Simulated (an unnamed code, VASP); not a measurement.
## Two plane-wave programs on SiO2

File INCAR:

```
SYSTEM = SiO2
PREC = Accurate
ENCUT = 600
EDIFF = 1E-7
ISMEAR = 0
SIGMA = 0.02
LREAL = .FALSE.
LASPH = .TRUE.
NELM = 100
ALGO = Normal
ISIF = 3
LWAVE = .FALSE.
LCHARG = .FALSE.
GGA = CA
IBRION = 2
NSW = 100
EDIFFG = -0.005
```

The input KPOINTS:

```
Automatic mesh
0
G
  6 6 4
  0 0 0
```

Contents of POSCAR:

```
SiO2
1.0
    4.9717000000      0.0000000000      0.0000000000
    0.0000000000      4.9717000000      0.0000000000
    0.0000000000      0.0000000000      6.9223000000
Si O
4 8
Direct
    0.3002800000      0.3002800000      0.0000000000
    0.1997200000      0.8002800000      0.2500000000
    0.6997200000      0.6997200000      0.5000000000
    0.8002800000      0.1997200000      0.7500000000
    0.2392000000      0.1044000000      0.1787000000
    0.3956000000      0.7392000000      0.4287000000
    0.7608000000      0.8956000000      0.6787000000
    0.6044000000      0.2608000000      0.9287000000
    0.7392000000      0.3956000000      0.5713000000
    0.8956000000      0.7608000000      0.3213000000
    0.2608000000      0.6044000000      0.0713000000
    0.1044000000      0.2392000000      0.8213000000
```

Input for the unnamed code:

```yaml
crystal:
  lattice:
    - [4.9717, 0.0, 0.0]
    - [0.0, 4.9717, 0.0]
    - [0.0, 0.0, 6.9223]
  atoms:
    - { symbol: Si, position: [0.30028, 0.30028, 0.0] }
    - { symbol: Si, position: [0.19972, 0.80028, 0.25] }
    - { symbol: Si, position: [0.69972, 0.69972, 0.5] }
    - { symbol: Si, position: [0.80028, 0.19972, 0.75] }
    - { symbol: O, position: [0.2392, 0.1044, 0.1787] }
    - { symbol: O, position: [0.3956, 0.7392, 0.4287] }
    - { symbol: O, position: [0.7608, 0.8956, 0.6787] }
    - { symbol: O, position: [0.6044, 0.2608, 0.9287] }
    - { symbol: O, position: [0.7392, 0.3956, 0.5713] }
    - { symbol: O, position: [0.8956, 0.7608, 0.3213] }
    - { symbol: O, position: [0.2608, 0.6044, 0.0713] }
    - { symbol: O, position: [0.1044, 0.2392, 0.8213] }
basis:
  ecutwfc: 420
kpoints:
  mp_grid: { grid: [6, 6, 4] }
hamiltonian:
  xc: lda
scf:
  occupations: { method: gaussian, width: 0.02 }
output:
  forces: true
  stress: true
  eigenvalues: true
relax:
  adjacent_minimum: "off"
  f_tol: 0.005
  max_steps: 80
  cell: { stress_tol: 0.05 }
```

Alike in both runs: task relaxation of cell and atoms; functional LDA; k mesh 6 × 6 × 4; occupations gaussian, width 0.02 eV; no spin polarisation.

```csv
,VASP,unnamed code
version,VASP 6.6.1,unnamed code
potentials or method,"VASP PAW LDA potentials, release 64 (Si, O)","scalar-relativistic, plane waves, PAW"
plane-wave cutoff (eV),600,420
valence electrons in the cell,64,64
```

```csv
,VASP,unnamed code,unnamed code less VASP
"gap on the k mesh at the Fermi level, each at its own relaxed structure (eV)",5.57,5.54,-0.021
relaxed volume (Å³/atom),13.84,14.06,+0.220
relaxed length of the cell vector where the two differ most in proportion (Å),6.833,6.883,+0.0499
```

LDA's correlation is that of Perdew and Zunger in VASP and of Perdew and Wang (1992) in the unnamed code.

Run times:

|  | unnamed code | VASP |
| --- | --- | --- |
| wall time | 88 s | not given |
| run on | 2 threads | 1 core |
| processor | Arm Neoverse V2 | AMD EPYC 9R45 (Zen 5) |
| launch command | `dft run input.yaml --threads 2 --pin off --max-ram 5120MiB --backend cpu --events-out ev --progress --plain --runs-dir out` | `mpirun -np 1 vasp_std > vasp.out` |

Each run was timed once on a shared host, so it is rough. The unnamed code's time covers its whole relaxation, of 8 steps. The unnamed code was a development build.
